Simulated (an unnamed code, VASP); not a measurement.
## Two plane-wave programs on AlCu

Contents of INCAR:

```
ALGO = Normal ; EDIFF = 1E-6
ENCUT = 520 ; GGA = PS
ISIF = 2 ; ISMEAR = 0
LASPH = True ; LCHARG = False
LREAL = False ; LWAVE = False
NBANDS = 14 ; NELM = 100
PREC = Accurate ; SIGMA = 0.15
```

KPOINTS

```
k-points
0
Gamma
  18 18 18
```

The input POSCAR:

```
AlCu
1.0
    3.1721659599      0.7930414900      0.7930414900
    0.7930414900      3.1721659599      0.7930414900
    0.7930414900      0.7930414900      3.1721659599
Al Cu
1 1
Direct
    0.0000000000      0.0000000000      0.0000000000
    0.5000000000      0.5000000000      0.5000000000
```

Input for the unnamed code:

```yaml
crystal:
  lattice:
    - [3.1721659599, 0.79304149, 0.79304149]
    - [0.79304149, 3.1721659599, 0.79304149]
    - [0.79304149, 0.79304149, 3.1721659599]
  atoms:
    - { symbol: Al, position: [0.0, 0.0, 0.0] }
    - { symbol: Cu, position: [0.5, 0.5, 0.5] }
basis:
  ecutwfc: 420
kpoints:
  mp_grid: { grid: [18, 18, 18] }
hamiltonian:
  xc: pbesol
scf:
  occupations: { method: gaussian, width: 0.15 }
output:
  forces: true
  stress: true
  eigenvalues: true
```

Alike in both runs: task single point; functional PBEsol; k mesh 18 × 18 × 18; occupations gaussian, width 0.15 eV; no spin polarisation.

```csv
,VASP,unnamed code
version,VASP 6.6.1,unnamed code
potentials or method,"VASP PAW PBE potentials, release 64 (Al, Cu)","scalar-relativistic, plane waves, PAW"
plane-wave cutoff (eV),520,420
valence electrons in the cell,14,22
```

```csv
,VASP,unnamed code,unnamed code less VASP
gap on the k mesh at the Fermi level (eV),none,none,-
pressure (GPa),17.0,16.8,-0.16
```

VASP's potentials were made for PBE, not for PBEsol. A gap of «none» marks a metal or a gap that the smearing closes. The functional is the same, so the differences come from potentials, cutoffs and numerics. VASP's potentials hold 14 valence electrons a cell and the unnamed code's 22, so a difference there can come from the potentials and not from the codes.
